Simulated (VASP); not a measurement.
A run of VASP 6.6.1:

Contents of INCAR:

```
  ALGO = Normal
  EDIFF = 1E-7
  ENCUT = 520
  GGA = PS
  ISIF = 2
  ISMEAR = 0
  LASPH = True
  LCHARG = True
  LELF = True
  LREAL = False
  LVHAR = True
  LWAVE = False
  NBANDS = 36
  NELM = 100
  PREC = Accurate
  SIGMA = 0.02
```

Contents of KPOINTS:

```
k-points
0
Gamma
  6 6 4
```

POSCAR

```
HgTe
1.0
    4.6554375016      0.0000000000      0.0000000000
   -2.3277187508      4.0317271421      0.0000000000
    0.0000000000      0.0000000000     10.4231886400
Hg Te
3 3
Direct
    0.3161415300      0.3161415300      0.0000000000
    0.0000000000      0.6838584700      0.6666666700
    0.6838584700      0.0000000000      0.3333333300
    0.4855709500      0.4855709500      0.5000000000
    0.0000000000      0.5144290500      0.1666666700
    0.5144290500      0.0000000000      0.8333333300
```

Potentials or basis: VASP PAW PBE potentials, release 64 (Hg, Te).

Launch:

```sh
$ cat potpaw_PBE.64/Hg/POTCAR potpaw_PBE.64/Te/POTCAR > POTCAR
$ mpirun -np 1 vasp_std > vasp.out
```

Hardware: 1 thread of AMD EPYC 7R13 Processor (Zen 3), on a shared host.

Task: Estimate the wall time of this run.

Result: It took 2.7 min on 1 thread of AMD EPYC 7R13 Processor (Zen 3), with other jobs on the host, peak memory 0.36 GiB. Counts: scf iterations 16, k points 24.
